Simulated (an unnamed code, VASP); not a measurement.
**Two plane-wave programs on ZrS2**

The input INCAR:

```
PREC = Accurate
ENCUT = 400
EDIFF = 1E-6
ISMEAR = 0
SIGMA = 0.05
LREAL = F
LASPH = T
NELM = 120
ALGO = Normal
ISIF = 2
LWAVE = F
LCHARG = F
LDIPOL = T
IDIPOL = 3
DIPOL = 0.5 0.5 0.392
GGA = PE
IVDW = 12
NBANDS = 33
GGA_COMPAT = F
NELMDL = -8
```

The input KPOINTS:

```
Automatic mesh
0
Gamma
  9 9 1
```

The input POSCAR:

```
ZrS2
1.0
    3.6492441831      0.0000000000      0.0000000000
   -1.8246220916      3.1603381672      0.0000000000
    0.0000000000      0.0000000000     23.3346168787
Zr S
2 4
Direct
    0.0000000000      0.0000000000      0.2553568482
   -0.3333333333      0.3333333333      0.5277979374
    0.3333333333      0.6666666667      0.3178671618
    0.6666666667      0.3333333333      0.1928465345
    0.0000000000      1.0000000000      0.5903082511
    0.3333333333      0.6666666667      0.4652876238
```

Input for the unnamed code:

```yaml
crystal:
  lattice:
    - [3.6492441831, 0.0, 0.0]
    - [-1.8246220916, 3.1603381672, 0.0]
    - [0.0, 0.0, 23.3346168787]
  atoms:
    - { symbol: Zr, position: [0.0, 0.0, 0.2553568482] }
    - { symbol: S, position: [0.3333333333, 0.6666666667, 0.3178671618] }
    - { symbol: S, position: [0.6666666667, 0.3333333333, 0.1928465345] }
    - { symbol: Zr, position: [-0.3333333333, 0.3333333333, 0.5277979374] }
    - { symbol: S, position: [0.0, 1.0, 0.5903082511] }
    - { symbol: S, position: [0.3333333333, 0.6666666667, 0.4652876238] }
basis:
  ecutwfc: 420
kpoints:
  mp_grid: { grid: [9, 9, 1] }
hamiltonian:
  xc: pbe
  pseudopotentials: { kind: paw, paw: { folder: soft_1 } }
  dispersion: d3bj
scf:
  occupations: { method: gaussian, width: 0.05 }
output:
  forces: true
  eigenvalues: true
efield:
  axis: 3
  dipole_correction: true
  ramp_width: 0.04
```

Alike in both runs: task single point; functional PBE; dispersion D3(BJ); k mesh 9 × 9 × 1; occupations gaussian, width 0.05 eV; no spin polarisation.

|  | VASP | unnamed code |
| --- | --- | --- |
| version | VASP 6.6.1 | unnamed code |
| potentials or method | VASP PAW PBE potentials, release 64 (Zr_sv, S) | scalar-relativistic, plane waves, PAW |
| plane-wave cutoff (eV) | 400 | 420 |
| valence electrons in the cell | 48 | 48 |

```tsv
	VASP	unnamed code	unnamed code less VASP
gap on the k mesh at the Fermi level (eV)	1.04	1.04	+0.002
least direct gap on the mesh (eV)	1.67	1.66	-0.004
rms of the force components (eV/Å)	0.015	0.017	+0.0012
```

Cost of the runs:

- unnamed code: 20 s of wall time on 1 thread of an Arm Neoverse N1, started by `dft run input.yaml --threads 1 --pin off --max-ram 3072MiB --backend cpu --events-out ev --progress --plain --runs-dir out`.

Each time is that of a single run on a host shared with other jobs, which can slow it. A time includes anything else that the run computed. The unnamed code was a development build. These times show the scale of the cost.
